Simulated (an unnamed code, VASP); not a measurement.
**HfZr3Se8 in VASP and in the unnamed code**

```
Zr Hf Se
1.0
     7.58365    0.00000    0.00000
    -3.79183    6.56764    0.00000
     0.00000    0.00000    6.92100
Zr Hf Se
3 1 8
Direct
  0.00000 0.50000 0.00000
  0.50000 0.00000 0.00000
  0.50000 0.50000 0.00000
  0.00000 0.00000 0.00000
  0.33116 0.16558 0.77157
  0.33333 0.66667 0.77100
  0.83442 0.16558 0.77157
  0.83442 0.66884 0.77157
  0.16558 0.33116 0.22843
  0.16558 0.83442 0.22843
  0.66667 0.33333 0.22900
  0.66884 0.83442 0.22843
```

Alike in both runs: task relaxation of cell and atoms; functional PBE; k mesh 6 × 6 × 6; occupations gaussian, width 0.02 eV; no spin polarisation.

```csv
,VASP,unnamed code
version,VASP 6.6.1,unnamed code
potentials or method,"VASP PAW PBE potentials, release 64 (Zr_sv, Hf_pv, Se)","scalar-relativistic, plane waves, PAW"
plane-wave cutoff (eV),600,420
valence electrons in the cell,94,190
```

|  | VASP | unnamed code | unnamed code less VASP |
| --- | --- | --- | --- |
| gap on the k mesh at the Fermi level, each at its own relaxed structure (eV) | 0.41 | 0.41 | +0.003 |
| relaxed volume (Å³/atom) | 28.73 | 28.73 | -0.001 |
| relaxed length of the cell vector where the two differ most in proportion (Å) | 6.921 | 6.921 | +0.0004 |

VASP's potentials hold 94 valence electrons a cell and the unnamed code's 190, so a difference there can come from the potentials and not from the codes.

Neither program's run includes spin-orbit coupling.

Cost of the runs:

|  | VASP | unnamed code |
| --- | --- | --- |
| wall time | not given | 42 s |
| run on | 8 cores (one MPI rank each) | 4 threads |
| processor | Intel Xeon Platinum 8488C (Sapphire Rapids) | Arm Neoverse V2 |
| launch command | `mpirun -np 8 vasp_std > vasp.out` | `dft run input.yaml --threads 4 --pin off --max-ram 8192MiB --backend cpu --events-out ev --progress --plain --runs-dir out` |

Each run was timed once on a shared host, so it is rough. The unnamed code's time covers its whole relaxation, of 2 steps. The unnamed code was a development build.
